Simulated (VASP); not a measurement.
## Si: relaxation of cell and atoms with PBE+D3(BJ)

Crystal: Si.

```xyz
2
Lattice="0.0000 2.7136 2.7136 2.7136 0.0000 2.7136 2.7136 2.7136 0.0000" Properties=species:S:1:pos:R:3 pbc="T T T"
Si    4.0703    4.0703    4.0703
Si    2.7136    2.7136    2.7136
```

```yaml
Program: VASP 6.6.1
Task: relaxation of cell and atoms
Functional: PBE
Dispersion: D3(BJ)
Potentials_or_basis: VASP PAW PBE potentials, release 64 (Si)
Cutoff: 500 eV
k_mesh: 10 × 10 × 10
Occupations: gaussian, width 0.02 eV
Spin: no spin polarisation
Dipole_correction: no
Further_INCAR_settings: ALGO = Normal; EDIFF = 1e-07; IBRION = 2; EDIFFG = -0.002; NSW = 100; ISIF = 3
```

```
Relaxed volume                        : 19.90 Å³/atom
Relaxed cell                          : a = 3.832 Å, b = 3.832 Å, c = 3.832 Å, α = 60.00°, β = 60.00°, γ = 60.00°
Space group after relaxing (to 0.1 Å) : Fd-3m (No. 227)
Energy gained by relaxing             : 0.1 meV/atom
Ionic steps                           : 3
Pressure after relaxing               : 0.0 GPa
Band gap on the k mesh                : 0.57 eV (least direct gap 2.57 eV)
Dispersion energy per atom            : -0.316 eV
```

The path:
| step | energy change (eV) | largest force (eV/Å) | pressure (GPa) | volume (Å³) |
| --- | --- | --- | --- | --- |
| 1 | 0.0000 | 0.0000 | -0.37 | 39.96 |
| 2 | -0.0001 | 0.0000 | 0.24 | 39.70 |
| 3 | -0.0002 | 0.0000 | 0.01 | 39.80 |

Final structure:
```yaml
crystal:
  lattice:
    - [0.00000, 2.70985, 2.70985]
    - [2.70985, 0.00000, 2.70985]
    - [2.70985, 2.70985, 0.00000]
  atoms:
    - { symbol: Si, position: [0.75000, 0.75000, 0.75000] }
    - { symbol: Si, position: [0.50000, 0.50000, 0.50000] }
```

Levels at points of the mesh, in eV from the valence-band top:
```tsv
k point	band 1	band 2	band 3	band 4	band 5	band 6	band 7	band 8
(0.00, 0.00, 0.00)	-12.00	0.00	0.00	0.00	2.57	2.57	2.57	3.44
(0.50, 0.00, 0.00)	-9.65	-6.99	-1.20	-1.20	1.56	3.34	3.34	7.74
(0.50, 0.50, 0.00)	-7.83	-7.83	-2.86	-2.86	0.70	0.70	10.17	10.17
```

Run time: 24 s on 1 thread of Intel Xeon 8481C, with other jobs on the host, peak memory 0.16 GiB.

A k mesh can miss the band edges. PBE gaps usually lie below the measured ones, often by a third to a half.
